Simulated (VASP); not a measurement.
# AlN (P6_3mc) in VASP: notebook

AlN is run at these levels: LDA; tasks: single point, relaxation of the atoms.

Everything below comes from runs of VASP 6.6.1. Logs are shortened: lines on timing, memory, paths and dates and some standing lists are left out, and cuts for length are marked.

### 1 The cell of the first run

Symmetry: P6_3mc, No. 186, hexagonal system. The conventional cell has a = 3.058 Å, b = 3.058 Å, c = 4.894 Å, α = 90.00°, β = 90.00°, γ = 120.00°. Al (site symmetry 3m) has 4 N at 1.86 to 1.87 Å within 2.5 Å. Within 2.5 Å of N (site symmetry 3m) lie 4 Al at 1.86 to 1.87 Å.

### 2 Single point, LDA (strained cell)

File INCAR:

```
SYSTEM = AlN
ALGO = Normal
EDIFF = 1E-6
ENCUT = 600
GGA = CA
GGA_COMPAT = .False.
ISIF = 2
ISMEAR = 0
LASPH = .True.
LCHARG = .False.
LREAL = .False.
LWAVE = .False.
NBANDS = 16
NELM = 120
PREC = Accurate
SIGMA = 0.02
```

File KPOINTS:

```
k-points
0
Gamma
  9 9 4
  0 0 0
```

File POSCAR:

```
AlN
1.0
    3.0577387489      0.0000000000      0.0000000000
   -1.5288693745      2.6480794347      0.0000000000
    0.0000000000      0.0000000000      4.8936679197
Al N
2 2
Direct
    0.3333333333      0.6666666667     -0.0000856700
    0.6666666667      0.3333333333      0.4999143300
    0.3333333333      0.6666666667      0.3820856700
    0.6666666667      0.3333333333      0.8820856700
```

Potentials or basis: VASP PAW LDA potentials, release 64 (Al, N).

The run is started by

```console
> cat potpaw_LDA.64/Al/POTCAR potpaw_LDA.64/N/POTCAR > POTCAR
> mpirun -np 1 vasp_std > vasp.out
```

OUTCAR:

```text
SYSTEM = AlN
   EDIFF = 1E-6
   ENCUT = 600
   GGA = CA
   ISIF = 2
   ISMEAR = 0
   LASPH = .True.
   LREAL = .False.
   NELM = 120
   PREC = Accurate

 ion  position               nearest neighbor table
   1  0.333  0.667  1.000-   4 1.86   4 1.86   4 1.86   3 1.87   2 3.02   2 3.02   2 3.02   2 3.02
                             2 3.02   2 3.02
   2  0.667  0.333  0.500-   3 1.86   3 1.86   3 1.86   4 1.87   1 3.02   1 3.02   1 3.02   1 3.02
                             1 3.02   1 3.02
   3  0.333  0.667  0.382-   2 1.86   2 1.86   2 1.86   1 1.87
   4  0.667  0.333  0.882-   1 1.86   1 1.86   1 1.86   2 1.87

  LATTYP: Found a hexagonal cell.
 ALAT       =     3.0577387489
 C/A-ratio  =     1.6004205465

  Lattice vectors:

 A1 = (   3.0577387489,   0.0000000000,   0.0000000000)
 A2 = (  -1.5288693745,   2.6480794347,   0.0000000000)
 A3 = (   0.0000000000,   0.0000000000,   4.8936679197)

Analysis of symmetry for initial positions (statically):
=====================================================================
 Subroutine PRICEL returns:
 Original cell was already a primitive cell.

 Routine SETGRP: Setting up the symmetry group for a
 hexagonal supercell.

 Subroutine GETGRP returns: Found 12 space group operations
 (whereof  6 operations were pure point group operations)
 out of a pool of 24 trial point group operations.

The static configuration has the point symmetry C_3v.
 The point group associated with its full space group is C_6v.

Analysis of symmetry for dynamics (positions and initial velocities):
=====================================================================
 Subroutine PRICEL returns:
 Original cell was already a primitive cell.

 Routine SETGRP: Setting up the symmetry group for a
 hexagonal supercell.

 Subroutine GETGRP returns: Found 12 space group operations
 (whereof  6 operations were pure point group operations)
 out of a pool of 24 trial point group operations.

The dynamic configuration has the point symmetry C_3v.
 The point group associated with its full space group is C_6v.

 Subroutine INISYM returns: Found 12 space group operations
 (whereof  6 operations are pure point group operations),
 and found     1 'primitive' translations

----------------------------------------------------------------------------------------

                                     Primitive cell

  volume of cell :      39.6247

  direct lattice vectors                    reciprocal lattice vectors
     3.057738749  0.000000000  0.000000000     0.327039058  0.188816088  0.000000000
    -1.528869374  2.648079435  0.000000000     0.000000000  0.377632176  0.000000000
     0.000000000  0.000000000  4.893667920     0.000000000  0.000000000  0.204345701

  length of vectors
     3.057738749  3.057738749  4.893667920     0.377632176  0.377632176  0.204345701

  position of ions in fractional coordinates (direct lattice)
     0.333333333  0.666666667  0.999914330
     0.666666667  0.333333333  0.499914330
     0.333333333  0.666666667  0.382085670
     0.666666667  0.333333333  0.882085670

  ion indices of the primitive-cell ions
   primitive index   ion index
                 1           1
                 2           2
                 3           3
                 4           4

----------------------------------------------------------------------------------------

 KPOINTS: k-points

Automatic generation of k-mesh.
 Grid dimensions read from file:
 generate k-points for:    9    9    4

 Generating k-lattice:

  Cartesian coordinates                     Fractional coordinates (reciprocal lattice)
     0.036337673  0.020979565  0.000000000     0.111111111  0.000000000  0.000000000
     0.000000000  0.041959131  0.000000000     0.000000000  0.111111111  0.000000000
     0.000000000  0.000000000  0.051086425     0.000000000  0.000000000  0.250000000

  Length of vectors
     0.041959131  0.041959131  0.051086425

  Shift w.r.t. Gamma in fractional coordinates (k-lattice)
     0.000000000  0.000000000  0.000000000

 Subroutine IBZKPT returns following result:
 ===========================================

 Found     36 irreducible k-points:

 Following reciprocal coordinates:
            Coordinates               Weight
  0.000000  0.000000  0.000000      1.000000
  0.111111 -0.000000  0.000000      6.000000
  0.222222 -0.000000  0.000000      6.000000
  0.333333  0.000000  0.000000      6.000000
  0.444444 -0.000000  0.000000      6.000000
  0.111111  0.111111  0.000000      6.000000
[... 16 lines left out ...]
  0.333333  0.222222  0.250000     24.000000
  0.333333  0.333333  0.250000      4.000000
 [... further k-points ...]
   k-points           NKPTS =     36   k-points in BZ     NKDIM =     36   number of bands    NBANDS=     16
   number of dos      NEDOS =    301   number of ions     NIONS =      4
   total plane-waves  NPLWV =  23040
   dimension x,y,z NGX =    24 NGY =   24 NGZ =   40
   dimension x,y,z NGXF=    48 NGYF=   48 NGZF=   80
   ions per type =               2   2
   NGX,Y,Z   is equivalent  to a cutoff of  13.05, 13.05, 13.59 a.u.
   NGXF,Y,Z  is equivalent  to a cutoff of  26.10, 26.10, 27.18 a.u.
 SYSTEM =  AlN
   PREC   = accura    normal or accurate (medium, high low for compatibility)
   ISTART =      0    job   : 0-new  1-cont  2-samecut
   ICHARG =      2    charge: 1-file 2-atom 10-const
   ISPIN  =      1    spin polarized calculation?
   LNONCOLLINEAR =      F non collinear calculations
   LSORBIT =      F    spin-orbit coupling
   LASPH  =      T    aspherical Exc in radial PAW
   ENCUT  =  600.0 eV  44.10 Ry    6.64 a.u.   6.11  6.11  9.77*2*pi/ulx,y,z
   NELM   =    120;   NELMIN=  2; NELMDL= -5     # of ELM steps
   EDIFF  = 0.1E-05   stopping-criterion for ELM
   LREAL  =      F    real-space projection
   EDIFFG = 0.1E-04   stopping-criterion for IOM
   NSW    =      0    number of steps for IOM
   IBRION =     -1    ionic relax: 0-MD 1-quasi-New 2-CG
   NFREE  =      0    steps in history (QN), initial steepest desc. (CG)
   ISIF   =      2    stress and relaxation
   ISYM   =      2    0-nonsym 1-usesym 2-fastsym
   POTIM  = 0.5000    time-step for ionic-motion
   TEBEG  =    0.0;   TEEND  =   0.0 temperature during run
   PSTRESS=    0.0 pullay stress
   NELECT =      16.0000    total number of electrons
   NUPDOWN=      -1.0000    fix difference up-down
   EMIN   =  10.00;   EMAX   =-10.00  energy-range for DOS
   EFERMI =   0.00;   METHOD = LEGACY
   ISMEAR =     0;   SIGMA  =   0.02  broadening in eV -4-tet -1-fermi 0-gaus
   EFERMI_NEDOS =   21; number of points for ismear=-14 and -15
   IALGO  =     38    algorithm
   IMIX   =      4    mixing-type and parameters
     AMIX     =   0.40;   BMIX     =  1.00
     AMIX_MAG =   1.60;   BMIX_MAG =  1.00
  volume/ion in A,a.u.               =       9.91        66.85
  Fermi-wavevector in a.u.,A,eV,Ry     =   1.210021  2.286608 19.920977  1.464151
  Thomas-Fermi vector in A             =   2.345580
   LORBIT       =      0    0 simple, 1 ext, 2 COOP (PROOUT), +10 PAW based schemes
   GGA     = CA    functional components
   LHFCALC =     F    Hartree Fock is set to
   AEXX    =    0.0000 exact exchange contribution
   IVDW    =     0    specifies the selected vdW correction
   LEPSILON=     F    determine dielectric tensor
   LRPA    =     F    only Hartree local field effects (RPA)
 non-spin polarized calculation
 Gauss-broadening in eV      SIGMA  =   0.02
  energy-cutoff  :      600.00
  volume of cell :       39.62
 maximum number of plane-waves:      1347
   NGX = 13   NGY = 13   NGZ = 19

 number of electron      15.9999996 magnetization

 Free energy of the ion-electron system (eV)
  ---------------------------------------------------
  ext. energy  EPLUGINS =         0.00000000
  ---------------------------------------------------
  free energy    TOTEN  =       -32.81124301 eV

  energy without entropy =      -32.81124301  energy(sigma->0) =      -32.81124301

 E-fermi :   6.5934     XC(G=0): -11.4766

 val. band max:        6.4188216666   @ k =   0.0000   0.0000   0.0000
 cond. band min:      11.1133790259   @ k =   0.0000   0.0000   0.0000
 fundamental gap:      4.6945573593
 Fermi energy:         6.5933668186

 k-point     1 :       0.0000    0.0000    0.0000
  band No.  band energies     occupation
      1      -8.9466      2.00000
      2      -6.5541      2.00000
      3       0.1213      2.00000
      4       5.5108      2.00000
      5       5.5108      2.00000
      6       6.1787      2.00000
[... 8 lines left out ...]
     15      19.8308      0.00000
     16      19.8308      0.00000

 k-point     2 :       0.1111   -0.0000    0.0000
  band No.  band energies     occupation
      1      -8.7767      2.00000
      2      -6.4565      2.00000
      3       0.3167      2.00000
      4       4.7809      2.00000
      5       5.3010      2.00000
      6       5.5126      2.00000
[... 8 lines left out ...]
     15      19.6465      0.00000
     16      19.8020      0.00000

 k-point     3 :       0.2222   -0.0000    0.0000
  band No.  band energies     occupation
      1      -8.2920      2.00000
      2      -6.2103      2.00000
      3       0.8846      2.00000
      4       3.2192      2.00000
      5       4.2295      2.00000
      6       4.8743      2.00000
[... 8 lines left out ...]
     15      18.9192      0.00000
     16      19.5372      0.00000

 k-point     4 :       0.3333    0.0000    0.0000
  band No.  band energies     occupation
      1      -7.5848      2.00000
      2      -5.9706      2.00000
      3       1.7167      2.00000
      4       1.7587      2.00000
      5       2.9907      2.00000
      6       4.4800      2.00000
[... 8 lines left out ...]
     15      18.8714      0.00000
     16      21.1089      0.00000

 k-point     5 :       0.4444   -0.0000    0.0000
  band No.  band energies     occupation
      1      -6.8990      2.00000
      2      -5.9549      2.00000
      3       0.8323      2.00000
      4       2.1974      2.00000
      5       2.6997      2.00000
      6       4.2540      2.00000
[... 8 lines left out ...]
     15      19.3432      0.00000
     16      22.1365      0.00000

 k-point     6 :       0.1111    0.1111    0.0000
  band No.  band energies     occupation
      1      -8.4489      2.00000
      2      -6.2837      2.00000
      3       0.6987      2.00000
      4       3.9185      2.00000
      5       4.1682      2.00000
      6       5.2571      2.00000
[... 8 lines left out ...]
     15      19.1330      0.00000
     16      19.7863      0.00000
[... 267 lines left out ...]
 k-point    21 :       0.4444    0.1111    0.2500
  band No.  band energies     occupation
      1      -6.5619      2.00000
      2      -6.0602      2.00000
      3       0.5948      2.00000
      4       1.4584      2.00000
      5       3.4092      2.00000
      6       4.3204      2.00000
[... 8 lines left out ...]
     15      19.4077      0.00000
     16      21.5997      0.00000

 k-point    22 :       0.2222    0.2222    0.2500
  band No.  band energies     occupation
      1      -7.0345      2.00000
      2      -6.1002      2.00000
      3       1.4374      2.00000
      4       1.8092      2.00000
      5       3.5194      2.00000
      6       3.6764      2.00000
[... 8 lines left out ...]
     15      18.8978      0.00000
     16      21.3109      0.00000

 k-point    23 :       0.3333    0.2222    0.2500
  band No.  band energies     occupation
      1      -6.4810      2.00000
      2      -6.0180      2.00000
      3       1.0995      2.00000
      4       1.6639      2.00000
      5       2.6596      2.00000
      6       3.8474      2.00000
[... 8 lines left out ...]
     15      19.5122      0.00000
     16      21.6845      0.00000

 k-point    24 :       0.3333    0.3333    0.2500
  band No.  band energies     occupation
      1      -6.1368      2.00000
      2      -6.1368      2.00000
      3       1.5630      2.00000
      4       1.8058      2.00000
      5       1.8058      2.00000
      6       3.2745      2.00000
[... 8 lines left out ...]
     15      19.6624      0.00000
     16      22.3341      0.00000

 [... further k-points ...]
[... 5 lines left out ...]
  --------------------------------------------------------------------------------------
  -------------------------------------------------------------------------------------
  Total        1.8875140      1.8875140      1.7203162     -0.0000000      0.0000000     -0.0000000
  in kB       76.3193885     76.3193885     69.5589434     -0.0000000      0.0000000     -0.0000000
  external PRESSURE =      74.0659068 kB  Pullay stress =       0.0000000 kB

 VOLUME and BASIS-vectors are now :
 -----------------------------------------------------------------------------
  energy-cutoff  :      600.00
  volume of cell :       39.62
      direct lattice vectors                 reciprocal lattice vectors
     3.057738749  0.000000000  0.000000000     0.327039058  0.188816088  0.000000000
    -1.528869374  2.648079435  0.000000000     0.000000000  0.377632176  0.000000000
     0.000000000  0.000000000  4.893667920     0.000000000  0.000000000  0.204345701

 POSITION                                       TOTAL-FORCE (eV/Angst)
 -----------------------------------------------------------------------------------
     -0.00000      1.76539      4.89325        -0.000000     -0.000000     -0.000373
      1.52887      0.88269      2.44641         0.000000      0.000000     -0.000373
     -0.00000      1.76539      1.86980        -0.000000      0.000000      0.000373
      1.52887      0.88269      4.31663        -0.000000      0.000000      0.000373
 -----------------------------------------------------------------------------------
    total drift:                               -0.000000     -0.000000      0.000149

  FREE ENERGIE OF THE ION-ELECTRON SYSTEM (eV)
  ---------------------------------------------------
  free  energy   TOTEN  =       -32.8112430060 eV

  energy  without entropy=      -32.8112430060  energy(sigma->0) =      -32.81124301
```

Run time: 16 s. Hardware: 1 thread of Intel Xeon (Emerald Rapids), shared host; peak memory 0.15 GiB.

Results:

| Property | Result |
| --- | --- |
| Free energy | -32.8112 eV |
| Pressure | 7.4 GPa |
| Band gap on the k mesh | 4.69 eV |

Stress tensor (GPa, compression positive):
```
7.63 0.00 0.00
0.00 7.63 0.00
0.00 0.00 6.96
```

Caveat: the cell differs from its parent crystal (strained cell); the cell stands under pressure.

### 3 Single point, LDA

File INCAR:

```
PREC     = Accurate       # precision mode
ENCUT    = 600            # plane-wave cutoff, eV
EDIFF    = 1E-6           # SCF threshold, eV
ISMEAR   = 0              # smearing method
SIGMA    = 0.01           # smearing width, eV
LREAL    = False          # projectors in reciprocal space
LASPH    = True           # aspherical terms in the spheres
NELM     = 120            # most SCF steps
ALGO     = Normal         # electronic algorithm
ISIF     = 2              # what is computed and relaxed
LWAVE    = False          # write WAVECAR
LCHARG   = False          # write CHGCAR
GGA      = CA             # functional
NBANDS   = 16             # bands
GGA_COMPAT= False
```

File KPOINTS:

```
regular mesh
0
Gamma
  9 9 4
```

POSCAR is that of step 2.

Potentials or basis: VASP PAW LDA potentials, release 64 (Al, N).

The run is started by

```console
> cat potpaw_LDA.64/Al/POTCAR potpaw_LDA.64/N/POTCAR > POTCAR
> mpirun -np 1 vasp_std > vasp.out
```

OUTCAR:

```text
PREC = Accurate
   ENCUT = 600
   EDIFF = 1E-6
   ISMEAR = 0
   LREAL = False
   LASPH = True
   NELM = 120
   ISIF = 2
   GGA = CA

 ion  position               nearest neighbor table
   1  0.333  0.667  1.000-   4 1.86   4 1.86   4 1.86   3 1.87   2 3.02   2 3.02   2 3.02   2 3.02
                             2 3.02   2 3.02
   2  0.667  0.333  0.500-   3 1.86   3 1.86   3 1.86   4 1.87   1 3.02   1 3.02   1 3.02   1 3.02
                             1 3.02   1 3.02
   3  0.333  0.667  0.382-   2 1.86   2 1.86   2 1.86   1 1.87
[... 661 lines left out ...]
  --------------------------------------------------------------------------------------
  -------------------------------------------------------------------------------------
  Total        1.8875140      1.8875140      1.7203162     -0.0000000      0.0000000      0.0000000
  in kB       76.3193885     76.3193885     69.5589434     -0.0000000      0.0000000      0.0000000
  external PRESSURE =      74.0659068 kB  Pullay stress =       0.0000000 kB

 VOLUME and BASIS-vectors are now :
 -----------------------------------------------------------------------------
  energy-cutoff  :      600.00
  volume of cell :       39.62
      direct lattice vectors                 reciprocal lattice vectors
     3.057738749  0.000000000  0.000000000     0.327039058  0.188816088  0.000000000
    -1.528869374  2.648079435  0.000000000     0.000000000  0.377632176  0.000000000
     0.000000000  0.000000000  4.893667920     0.000000000  0.000000000  0.204345701

 POSITION                                       TOTAL-FORCE (eV/Angst)
 -----------------------------------------------------------------------------------
     -0.00000      1.76539      4.89325        -0.000000      0.000000     -0.000373
      1.52887      0.88269      2.44641         0.000000     -0.000000     -0.000373
     -0.00000      1.76539      1.86980         0.000000      0.000000      0.000373
      1.52887      0.88269      4.31663        -0.000000     -0.000000      0.000373
 -----------------------------------------------------------------------------------
    total drift:                               -0.000000     -0.000000      0.000149

  FREE ENERGIE OF THE ION-ELECTRON SYSTEM (eV)
  ---------------------------------------------------
  free  energy   TOTEN  =       -32.8112430060 eV

  energy  without entropy=      -32.8112430060  energy(sigma->0) =      -32.81124301
```

OSZICAR:

```text
N       E                     dE             d eps       ncg     rms          rms(c)
DAV:   1     0.441115163557E+02    0.44112E+02   -0.81503E+03  1152   0.102E+03
DAV:   2    -0.346360646369E+02   -0.78748E+02   -0.72061E+02  1656   0.190E+02
DAV:   3    -0.380811959990E+02   -0.34451E+01   -0.34336E+01  1416   0.404E+01
DAV:   4    -0.380984513743E+02   -0.17255E-01   -0.17254E-01  1424   0.347E+00
DAV:   5    -0.380986220273E+02   -0.17065E-03   -0.17065E-03  1440   0.333E-01    0.126E+01
DAV:   6    -0.329330262224E+02    0.51656E+01   -0.11469E+01  1208   0.244E+01    0.445E+00
DAV:   7    -0.328725261228E+02    0.60500E-01   -0.55222E-01  1400   0.501E+00    0.287E+00
DAV:   8    -0.328141637270E+02    0.58362E-01   -0.65551E-02  1248   0.214E+00    0.336E-01
DAV:   9    -0.328111486271E+02    0.30151E-02   -0.52848E-03  1424   0.530E-01    0.208E-01
DAV:  10    -0.328112837957E+02   -0.13517E-03   -0.55608E-04  1272   0.152E-01    0.923E-02
DAV:  11    -0.328112433092E+02    0.40486E-04   -0.75113E-05  1360   0.646E-02    0.174E-02
DAV:  12    -0.328112430060E+02    0.30321E-06   -0.12966E-06  1168   0.933E-03
   1 F= -.32811243E+02 E0= -.32811243E+02  d E =-.218352E-28
```

stdout:

```text
POSCAR found type information on POSCAR AlN
 POSCAR found :  2 types and       4 ions
 scaLAPACK will be used
 LDA part: xc-table for (Slater(with rela. corr.)+CA(PZ))
 , standard interpolation
 POSCAR, INCAR and KPOINTS ok, starting setup
 FFT: planning ... GRIDC
 FFT: planning ... GRID_SOFT
 FFT: planning ... GRID
 WAVECAR not read
 entering main loop
```

Run time: 13 s. Hardware: 1 thread of Intel Xeon (Emerald Rapids), shared host; peak memory 0.15 GiB.

What came out:

```
Free energy            : -32.8112 eV
Pressure               : 7.4 GPa
Band gap on the k mesh : 4.69 eV
```

Caveat: the cell stands under pressure. A k mesh can miss the band edges.

(Part 1 of 2 ends here.)
